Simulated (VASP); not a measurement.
A run of VASP 6.6.1:

File POSCAR:

```
C
1.0
    2.4657067203      0.0000000000      0.0000000000
   -1.2328533601      2.1353646581      0.0000000000
    0.0000000000      0.0000000000     26.0000000000
C
2
Direct
    0.0000000000      0.0000000000      0.5000000000
    0.6666666667      0.3333333333      0.5000000000
```

INCAR.step1

```
ALGO = Normal
AMIX = 0.1
AMIX_MAG = 0.4
BMIX = 1E-4
BMIX_MAG = 1E-4
DIPOL = 0.5 0.5 0.500
EDIFF = 1E-5
ENCUT = 640
GGA = PE
GGA_COMPAT = F
IDIPOL = 3
ISIF = 2
ISMEAR = 0
KPAR = 4
LASPH = T
LCHARG = F
LDIPOL = T
LREAL = F
LWAVE = T
NBANDS = 11
NELM = 300
NELMDL = -8
PREC = Accurate
SIGMA = 0.1
```

Contents of INCAR.step2:

```
AEXX = 0.25
ALGO = Normal
AMIX = 0.1
AMIX_MAG = 0.4
BMIX = 1E-4
BMIX_MAG = 1E-4
DIPOL = 0.5 0.5 0.500
EDIFF = 1E-6
ENCUT = 640
GGA = PE
GGA_COMPAT = F
IDIPOL = 3
ISIF = 2
ISMEAR = 0
ISTART = 1
KPAR = 4
LASPH = T
LCHARG = F
LDIPOL = T
LHFCALC = T
LREAL = F
LWAVE = F
NBANDS = 11
NELM = 300
PREC = Accurate
PRECFOCK = Normal
SIGMA = 0.1
```

KPOINTS

```
k-points
0
Gamma
  9 9 1
```

Potentials or basis: VASP PAW PBE potentials, release 64 (C).

Launch:

```bash
$ cat potpaw_PBE.64/C/POTCAR > POTCAR
$ cp INCAR.step1 INCAR
$ mpirun -np 4 vasp_std > vasp.out
$ cp INCAR.step2 INCAR
$ mpirun -np 4 vasp_std > vasp.out
```

Hardware: 4 MPI ranks on AMD EPYC 9R45 96-Core Processor (Zen 5) (shared host).

Question: Estimate the wall time of this run.

Answer: Run time: 25 min on 4 MPI ranks on AMD EPYC 9R45 96-Core Processor (Zen 5), with other jobs on the host, peak memory 0.28 GiB a rank. Counts: k points 12.
